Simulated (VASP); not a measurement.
A run of VASP 6.6.1:

POSCAR

```
ZnAu
1.0
    3.1470000000      0.0000000000      0.0000000000
    0.0000000000      3.1470000000      0.0000000000
    0.0000000000      0.0000000000      3.1470000000
Zn Au
1 1
Direct
    0.5000000000      0.5000000000      0.5000000000
    0.0000000000      0.0000000000      0.0000000000
```

File INCAR.step1:

```
PREC = Accurate
ENCUT = 550
ISMEAR = 0
SIGMA = 0.05
LREAL = False
LASPH = True
NELM = 120
NBANDS = 18
GGA = PE
ALGO = Normal
EDIFF = 1E-5
LWAVE = True
LCHARG = False
GGA_COMPAT = False
```

File INCAR.step2:

```
PREC = Accurate
ENCUT = 550
EDIFF = 1E-6
ISMEAR = 0
SIGMA = 0.05
LREAL = False
LASPH = True
NELM = 120
ALGO = Normal
ISIF = 2
LWAVE = False
LCHARG = False
METAGGA = R2SCAN
LMIXTAU = True
NBANDS = 18
ISTART = 1
GGA_COMPAT = False
```

Contents of KPOINTS:

```
regular mesh
0
Gamma
  12 12 12
```

Potentials or basis: VASP PAW PBE potentials, release 64 (Zn, Au).

The run is started by

```sh
$ cat potpaw_PBE.64/Zn/POTCAR potpaw_PBE.64/Au/POTCAR > POTCAR
$ cp INCAR.step1 INCAR
$ mpirun -np 1 vasp_std > vasp.out
$ cp INCAR.step2 INCAR
$ mpirun -np 1 vasp_std > vasp.out
```

Hardware: 1 thread of Intel(R) Xeon(R) Processor (Emerald Rapids), on a shared host.

Estimate the wall time of this run.

Run time: 90 s on 1 thread of Intel(R) Xeon(R) Processor (Emerald Rapids) (shared host), peak memory 0.18 GiB. Counts: k points 84.
